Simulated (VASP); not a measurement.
Set up this calculation in VASP 6.6.1, as the native input.

```yaml
Task: single point
Functional: PBE
Potentials_or_basis: VASP PAW PBE potentials, release 64 (Cu, I)
Cutoff: 520 eV
k_mesh: 8 × 8 × 8
Occupations: fermi-dirac, width 0.02 eV
Spin: no spin polarisation
Dipole_correction: no
Further_INCAR_settings: ALGO = Normal; EDIFF = 1e-07; NBANDS = 16
```

The structure of CuI lies in POSCAR:

```
CuI
1.0
   -0.0138553974      3.0120429050      3.0120429050
    3.0120429050     -0.0138553974      3.0120429050
    2.9981875077      2.9981875077      0.0000000000
Cu I
1 1
Direct
    0.2510526792      0.2510526792      0.2489473208
   -0.0010526792     -0.0010526792      0.0010526792
```

This cell differs from its parent crystal: shear xy strain -0.9%.

These files were run (other wordings do the same):

INCAR

```
PREC = Accurate
ENCUT = 520
EDIFF = 1E-7
ISMEAR = -1
SIGMA = 0.02
LREAL = F
LASPH = T
NELM = 100
ALGO = Normal
ISIF = 2
LWAVE = F
LCHARG = F
GGA = PE
NBANDS = 16
```

KPOINTS

```
regular mesh
0
Gamma
  8 8 8
```

Potentials or basis: VASP PAW PBE potentials, release 64 (Cu, I).

Launch:

```bash
$ cat potpaw_PBE.64/Cu/POTCAR potpaw_PBE.64/I/POTCAR > POTCAR
$ mpirun -np 1 vasp_std > vasp.out
```

Results of the run:

| Item | Value |
| --- | --- |
| Pressure | 1.2 GPa |
| Band gap on the k mesh | 1.19 eV |

Caveat: the cell differs from its parent crystal (shear xy strain -0.9%); spin-orbit coupling is left out, which moves the levels of the heavy elements.

Run time: 30 s on 1 thread of Intel(R) Xeon(R) 6975P-C (Granite Rapids), with other jobs on the host, peak memory 0.23 GiB.
